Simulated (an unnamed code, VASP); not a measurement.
# Two plane-wave programs on NaBI4

```
Na B I
1.0
    -4.21613    4.21613    3.85752
     4.21613   -4.21613    3.85752
     4.21613    4.21613   -3.85752
Na B I
1 1 4
Cartesian
  0.0000 0.0000 0.0000
  0.0000 0.0000 3.8575
  2.9114 2.9114 -1.3151
  1.3048 1.3048 2.5424
  -1.3048 1.3048 5.1726
  1.3048 -1.3048 5.1726
```

Alike in both runs: functional PBE; k mesh 4 × 4 × 4; occupations gaussian, width 0.1 eV; no spin polarisation.

The unnamed code relaxed the structure, and its values are those at the end. VASP's run is a single point on that final structure, the one shown.

|  | VASP | unnamed code |
| --- | --- | --- |
| version | VASP 6.6.1 | unnamed code |
| potentials or method | VASP PAW PBE potentials, release 64 (Na_pv, B, I) | scalar-relativistic, plane waves, PAW |
| plane-wave cutoff (eV) | 520 | 420 |
| valence electrons in the cell | 38 | 80 |

The unnamed code gave:

* gap on the k mesh at the Fermi level (eV): 2.75
* least direct gap on the mesh (eV): 2.75
* pressure (GPa): 0.0
* rms of the force components (eV/Å): 0.006

Problem. What did VASP give for the same quantities?

Solution. gap on the k mesh at the Fermi level (eV): 2.76; least direct gap on the mesh (eV): 2.76; pressure (GPa): 0.0; rms of the force components (eV/Å): 0.004.

The functional is the same, so the differences come from potentials, cutoffs and numerics. VASP's potentials hold 38 valence electrons a cell and the unnamed code's 80, so a difference there can come from the potentials and not from the codes.

Neither program's run includes spin-orbit coupling.

How long it took:

- unnamed code: 74 s of wall time on 1 thread of an AMD EPYC 9R45 (Zen 5), started by `dft run input.yaml --threads 1 --pin off --max-ram 2560MiB --backend cpu --events-out ev --progress --plain --runs-dir out`.

Each time is that of a single run on a shared host, so it is rough. The unnamed code's time covers its whole relaxation, of 20 steps. The unnamed code was a development build.
